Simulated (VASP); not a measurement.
# AgBr in VASP: notebook

AgBr is run at these levels: LDA, PBEsol; tasks: single point, relaxation of cell and atoms.

All numbers are computed with VASP 6.6.1; they aren't measurements. Logs are shortened: lines on timing, memory, paths and dates and some standing lists are left out, and cuts for length are marked.

### Step 1. The cell of the first run

The typed cell holds 4 atoms: a = 3.950 Å, b = 3.950 Å, c = 5.582 Å, α = 90.00°, β = 89.99°, γ = 90.00°.

### Step 2. Single point, LDA

The input, INCAR:

```
SYSTEM = AgBr
PREC = Accurate ; ENCUT = 500
EDIFF = 1E-6 ; ISMEAR = -1
SIGMA = 0.02 ; LREAL = .FALSE.
LASPH = .TRUE. ; NELM = 120
ALGO = Normal ; ISIF = 2
LWAVE = .FALSE. ; LCHARG = .FALSE.
GGA = CA ; NBANDS = 26
GGA_COMPAT = .FALSE.
```

The input, KPOINTS:

```
regular mesh
0
G
  6 6 4
  0 0 0
```

The input, POSCAR:

```
AgBr
1.0
    3.9497988290      0.0000000000      0.0399692311
    0.0000000000      3.9496634607      0.0000000000
   -0.0557258229      0.0000000000      5.5812970179
Ag Br
2 2
Direct
    0.7499600243      0.7500000000      0.7499853984
    0.2500399757      0.2500000000      0.2500146016
    0.2499759959      0.2500000000      0.7500044650
    0.7500240041      0.7500000000      0.2499955350
```

Potentials or basis: VASP PAW LDA potentials, release 64 (Ag, Br).

The run is started by

```sh
$ cat potpaw_LDA.64/Ag/POTCAR potpaw_LDA.64/Br/POTCAR > POTCAR
$ mpirun -np 1 vasp_std > vasp.out
```

OUTCAR:

```text
SYSTEM = AgBr
   PREC = Accurate
   ENCUT = 500
   EDIFF = 1E-6
   ISMEAR = -1
   LREAL = .FALSE.
   LASPH = .TRUE.
   NELM = 120
   ISIF = 2
   GGA = CA

 ion  position               nearest neighbor table
   1  0.750  0.750  0.750-   4 2.79   4 2.79   3 2.79   3 2.79   3 2.79   3 2.79
   2  0.250  0.250  0.250-   3 2.79   3 2.79   4 2.79   4 2.79   4 2.79   4 2.79
   3  0.250  0.250  0.750-   2 2.79   2 2.79   1 2.79   1 2.79   1 2.79   1 2.79
   4  0.750  0.750  0.250-   1 2.79   1 2.79   2 2.79   2 2.79   2 2.79   2 2.79

  LATTYP: Found a simple monoclinic cell.
 ALAT       =     3.9500010543
 B/A-ratio  =     0.9999145333
 C/A-ratio  =     1.4130566368
 COS(beta)  =    -0.0001349086

  Lattice vectors:

 A1 = (   3.9497988290,   0.0000000000,   0.0399692311)
 A2 = (   0.0000000000,  -3.9496634607,   0.0000000000)
 A3 = (   0.0557258229,   0.0000000000,  -5.5812970179)

Analysis of symmetry for initial positions (statically):
=====================================================================
 Subroutine PRICEL returns:
 Original cell was already a primitive cell.

 Routine SETGRP: Setting up the symmetry group for a
 simple monoclinic supercell.

 Subroutine GETGRP returns: Found  4 space group operations
 (whereof  2 operations were pure point group operations)
 out of a pool of  4 trial point group operations.

The static configuration has the point symmetry S_2 .
 The point group associated with its full space group is C_2h.

Analysis of symmetry for dynamics (positions and initial velocities):
=====================================================================
 Subroutine PRICEL returns:
 Original cell was already a primitive cell.

 Routine SETGRP: Setting up the symmetry group for a
 simple monoclinic supercell.

 Subroutine GETGRP returns: Found  4 space group operations
 (whereof  2 operations were pure point group operations)
 out of a pool of  4 trial point group operations.

The dynamic configuration has the point symmetry S_2 .
 The point group associated with its full space group is C_2h.

 Subroutine INISYM returns: Found  4 space group operations
 (whereof  2 operations are pure point group operations),
 and found     1 'primitive' translations

----------------------------------------------------------------------------------------

                                     Primitive cell

  volume of cell :      87.0791

  direct lattice vectors                    reciprocal lattice vectors
     3.949798829  0.000000000  0.039969231     0.253151874  0.000000000  0.002527566
     0.000000000  3.949663461  0.000000000     0.000000000  0.253186128  0.000000000
    -0.055725823  0.000000000  5.581297018    -0.001812891  0.000000000  0.179151723

  length of vectors
     3.950001054  3.949663461  5.581575205     0.253164492  0.253186128  0.179160895

  position of ions in fractional coordinates (direct lattice)
     0.749960024  0.750000000  0.749985398
     0.250039976  0.250000000  0.250014602
     0.249975996  0.250000000  0.750004465
     0.750024004  0.750000000  0.249995535

  ion indices of the primitive-cell ions
   primitive index   ion index
                 1           1
                 2           2
                 3           3
                 4           4

----------------------------------------------------------------------------------------

 KPOINTS: regular mesh

Automatic generation of k-mesh.
 Grid dimensions read from file:
 generate k-points for:    6    6    4

 Generating k-lattice:

  Cartesian coordinates                     Fractional coordinates (reciprocal lattice)
     0.042191979  0.000000000  0.000421261     0.166666667  0.000000000  0.000000000
     0.000000000  0.042197688  0.000000000     0.000000000  0.166666667  0.000000000
    -0.000453223  0.000000000  0.044787931    -0.000000000  0.000000000  0.250000000

  Length of vectors
     0.042194082  0.042197688  0.044790224

  Shift w.r.t. Gamma in fractional coordinates (k-lattice)
     0.000000000  0.000000000  0.000000000

 Subroutine IBZKPT returns following result:
 ===========================================

 Found     56 irreducible k-points:

 Following reciprocal coordinates:
            Coordinates               Weight
  0.000000  0.000000  0.000000      1.000000
  0.166667  0.000000  0.000000      2.000000
  0.333333  0.000000  0.000000      2.000000
  0.500000  0.000000  0.000000      1.000000
  0.000000  0.166667  0.000000      2.000000
  0.166667  0.166667  0.000000      4.000000
[... 16 lines left out ...]
  0.000000  0.166667  0.250000      4.000000
  0.166667  0.166667  0.250000      4.000000
 [... further k-points ...]
   k-points           NKPTS =     56   k-points in BZ     NKDIM =     56   number of bands    NBANDS=     26
   number of dos      NEDOS =    301   number of ions     NIONS =      4
   total plane-waves  NPLWV =  37800
   dimension x,y,z NGX =    30 NGY =   30 NGZ =   42
   dimension x,y,z NGXF=    60 NGYF=   60 NGZF=   84
   ions per type =               2   2
   NGX,Y,Z   is equivalent  to a cutoff of  12.63, 12.63, 12.51 a.u.
   NGXF,Y,Z  is equivalent  to a cutoff of  25.25, 25.25, 25.02 a.u.
 SYSTEM =  AgBr
   PREC   = accura    normal or accurate (medium, high low for compatibility)
   ISTART =      0    job   : 0-new  1-cont  2-samecut
   ICHARG =      2    charge: 1-file 2-atom 10-const
   ISPIN  =      1    spin polarized calculation?
   LNONCOLLINEAR =      F non collinear calculations
   LSORBIT =      F    spin-orbit coupling
   LASPH  =      T    aspherical Exc in radial PAW
   ENCUT  =  500.0 eV  36.75 Ry    6.06 a.u.   7.20  7.20 10.18*2*pi/ulx,y,z
   NELM   =    120;   NELMIN=  2; NELMDL= -5     # of ELM steps
   EDIFF  = 0.1E-05   stopping-criterion for ELM
   LREAL  =      F    real-space projection
   EDIFFG = 0.1E-04   stopping-criterion for IOM
   NSW    =      0    number of steps for IOM
   IBRION =     -1    ionic relax: 0-MD 1-quasi-New 2-CG
   NFREE  =      0    steps in history (QN), initial steepest desc. (CG)
   ISIF   =      2    stress and relaxation
   ISYM   =      2    0-nonsym 1-usesym 2-fastsym
   POTIM  = 0.5000    time-step for ionic-motion
   TEBEG  =    0.0;   TEEND  =   0.0 temperature during run
   PSTRESS=    0.0 pullay stress
   NELECT =      36.0000    total number of electrons
   NUPDOWN=      -1.0000    fix difference up-down
   EMIN   =  10.00;   EMAX   =-10.00  energy-range for DOS
   EFERMI =   0.00;   METHOD = LEGACY
   ISMEAR =    -1;   SIGMA  =   0.02  broadening in eV -4-tet -1-fermi 0-gaus
   EFERMI_NEDOS =   21; number of points for ismear=-14 and -15
   IALGO  =     38    algorithm
   IMIX   =      4    mixing-type and parameters
     AMIX     =   0.40;   BMIX     =  1.00
     AMIX_MAG =   1.60;   BMIX_MAG =  1.00
  volume/ion in A,a.u.               =      21.77       146.91
  Fermi-wavevector in a.u.,A,eV,Ry     =   1.219563  2.304640 20.236412  1.487334
  Thomas-Fermi vector in A             =   2.354811
   LORBIT       =      0    0 simple, 1 ext, 2 COOP (PROOUT), +10 PAW based schemes
   GGA     = CA    functional components
   LHFCALC =     F    Hartree Fock is set to
   AEXX    =    0.0000 exact exchange contribution
   IVDW    =     0    specifies the selected vdW correction
   LEPSILON=     F    determine dielectric tensor
   LRPA    =     F    only Hartree local field effects (RPA)
 non-spin polarized calculation
  energy-cutoff  :      500.00
  volume of cell :       87.08
 maximum number of plane-waves:      2248
 NGX is ok and might be reduce to    30
   NGX = 15   NGY = 15   NGZ = 21

 number of electron      36.0000007 magnetization

 Free energy of the ion-electron system (eV)
  ---------------------------------------------------
  ext. energy  EPLUGINS =         0.00000000
  ---------------------------------------------------
  free energy    TOTEN  =       -12.82308207 eV

  energy without entropy =      -12.82308152  energy(sigma->0) =      -12.82308179

 E-fermi :   4.8092     XC(G=0): -10.6826

 val. band max:        4.5820204515   @ k =   0.5000   0.0000   0.5000
 cond. band min:       4.9961945595   @ k =   0.0000   0.0000   0.0000
 fundamental gap:      0.4141741080
 Fermi energy:         4.8091604377

 k-point     1 :       0.0000    0.0000    0.0000
  band No.  band energies     occupation
      1     -11.0867      2.00000
      2     -10.4750      2.00000
      3      -0.4026      2.00000
      4       0.9654      2.00000
      5       1.2768      2.00000
      6       1.2775      2.00000
[... 18 lines left out ...]
     25      14.3976      0.00000
     26      15.2669      0.00000

 k-point     2 :       0.1667    0.0000    0.0000
  band No.  band energies     occupation
      1     -10.9960      2.00000
      2     -10.4555      2.00000
      3      -0.3281      2.00000
      4       0.2100      2.00000
      5       0.5242      2.00000
      6       0.7044      2.00000
[... 18 lines left out ...]
     25      14.3367      0.00000
     26      14.5188      0.00000

 k-point     3 :       0.3333    0.0000    0.0000
  band No.  band energies     occupation
      1     -10.7741      2.00000
      2     -10.4485      2.00000
      3      -0.6987      2.00000
      4      -0.3876      2.00000
      5      -0.1099      2.00000
      6       0.0064      2.00000
[... 18 lines left out ...]
     25      12.4449      0.00000
     26      12.9011      0.00000

 k-point     4 :       0.5000    0.0000    0.0000
  band No.  band energies     occupation
      1     -10.5518      2.00000
      2     -10.5517      2.00000
      3      -0.9465      2.00000
      4      -0.9465      2.00000
      5      -0.1277      2.00000
      6      -0.1276      2.00000
[... 18 lines left out ...]
     25      11.8878      0.00000
     26      11.8883      0.00000

 k-point     5 :       0.0000    0.1667    0.0000
  band No.  band energies     occupation
      1     -10.9959      2.00000
      2     -10.4555      2.00000
      3      -0.3280      2.00000
      4       0.2103      2.00000
      5       0.5237      2.00000
      6       0.7046      2.00000
[... 18 lines left out ...]
     25      14.3360      0.00000
     26      14.5177      0.00000

 k-point     6 :       0.1667    0.1667    0.0000
  band No.  band energies     occupation
      1     -10.9168      2.00000
      2     -10.4414      2.00000
      3      -0.2441      2.00000
      4      -0.0300      2.00000
      5      -0.0158      2.00000
      6       0.2801      2.00000
[... 427 lines left out ...]
 k-point    21 :      -0.3333    0.0000    0.2500
  band No.  band energies     occupation
      1     -10.7064      2.00000
      2     -10.4736      2.00000
      3      -1.0290      2.00000
      4      -0.6992      2.00000
      5      -0.1736      2.00000
      6      -0.0223      2.00000
[... 18 lines left out ...]
     25      12.3045      0.00000
     26      12.5334      0.00000

 k-point    22 :      -0.1667    0.0000    0.2500
  band No.  band energies     occupation
      1     -10.9031      2.00000
      2     -10.5174      2.00000
      3      -0.6878      2.00000
      4       0.1939      2.00000
      5       0.2702      2.00000
      6       0.4896      2.00000
[... 18 lines left out ...]
     25      13.3031      0.00000
     26      13.9319      0.00000

 k-point    23 :       0.0000    0.1667    0.2500
  band No.  band energies     occupation
      1     -10.9031      2.00000
      2     -10.5174      2.00000
      3      -0.6879      2.00000
      4       0.1939      2.00000
      5       0.2704      2.00000
      6       0.4891      2.00000
[... 18 lines left out ...]
     25      13.3024      0.00000
     26      13.9309      0.00000

 k-point    24 :       0.1667    0.1667    0.2500
  band No.  band energies     occupation
      1     -10.8315      2.00000
      2     -10.4919      2.00000
      3      -0.6992      2.00000
      4      -0.1900      2.00000
      5       0.0365      2.00000
      6       0.3019      2.00000
[... 18 lines left out ...]
     25      12.9652      0.00000
     26      13.5221      0.00000

 [... further k-points ...]

------------------------ aborting loop because EDIFF is reached ----------------------------------------

  FORCE on cell =-STRESS in cart. coord.  units (eV):
  Direction    XX          YY          ZZ          XY          YZ          ZX
  --------------------------------------------------------------------------------------
  -------------------------------------------------------------------------------------
  Total        0.0609244      0.0615956      0.0598971      0.0000000      0.0000000     -0.0005261
  in kB        1.1209548      1.1333040      1.1020525      0.0000000      0.0000000     -0.0096804
  external PRESSURE =       1.1187705 kB  Pullay stress =       0.0000000 kB

 VOLUME and BASIS-vectors are now :
 -----------------------------------------------------------------------------
  energy-cutoff  :      500.00
  volume of cell :       87.08
      direct lattice vectors                 reciprocal lattice vectors
     3.949798829  0.000000000  0.039969231     0.253151874  0.000000000  0.002527566
     0.000000000  3.949663461  0.000000000     0.000000000  0.253186128  0.000000000
    -0.055725823  0.000000000  5.581297018    -0.001812891  0.000000000  0.179151723

 POSITION                                       TOTAL-FORCE (eV/Angst)
 -----------------------------------------------------------------------------------
      2.92040      2.96225      4.21587         0.000111      0.000000      0.000142
      0.97368      0.98742      1.40540        -0.000111      0.000000     -0.000142
      0.94556      0.98742      4.19599        -0.000040      0.000000      0.000087
      2.94851      2.96225      1.42528         0.000040      0.000000     -0.000087
 -----------------------------------------------------------------------------------
    total drift:                                0.000000     -0.000000     -0.000000

  FREE ENERGIE OF THE ION-ELECTRON SYSTEM (eV)
  ---------------------------------------------------
  free  energy   TOTEN  =       -12.8230820701 eV

  energy  without entropy=      -12.8230815150  energy(sigma->0) =      -12.82308179
```

Wall time 1.8 min (1 thread of Oxide Virtual Turin-like, shared host); peak memory 0.2 GiB.

What came out:

```
Free energy            : -12.8231 eV
Pressure               : 0.1 GPa
Band gap on the k mesh : 0.41 eV
```

Levels at points of the mesh, in eV from the valence-band top:
| k point | band 16 | band 17 | band 18 | band 19 | band 20 | band 21 |
| --- | --- | --- | --- | --- | --- | --- |
| (0.00, 0.00, 0.00) | -2.24 | -2.24 | -2.24 | 0.41 | 1.18 | 6.78 |
| (0.50, 0.00, 0.00) | -2.17 | -0.13 | -0.13 | 4.75 | 4.75 | 5.18 |
| (0.00, 0.50, 0.00) | -2.17 | -0.13 | -0.13 | 4.75 | 4.75 | 5.18 |
| (0.50, 0.50, 0.00) | -2.74 | -2.58 | -2.58 | 1.18 | 1.18 | 6.78 |
| (0.00, 0.00, 0.50) | -2.15 | -1.93 | -1.93 | 3.27 | 3.27 | 6.48 |
| (0.50, 0.00, 0.50) | -0.01 | 0.00 | 0.00 | 3.26 | 3.26 | 6.40 |
| (0.00, 0.50, 0.50) | -0.01 | 0.00 | 0.00 | 3.26 | 3.26 | 6.40 |
| (0.50, 0.50, 0.50) | -2.65 | -1.87 | -1.87 | 3.76 | 3.76 | 6.94 |

Caveat: semilocal functionals underestimate gaps, and a narrow one can read as zero.

(Continued in part 2 of 2.)
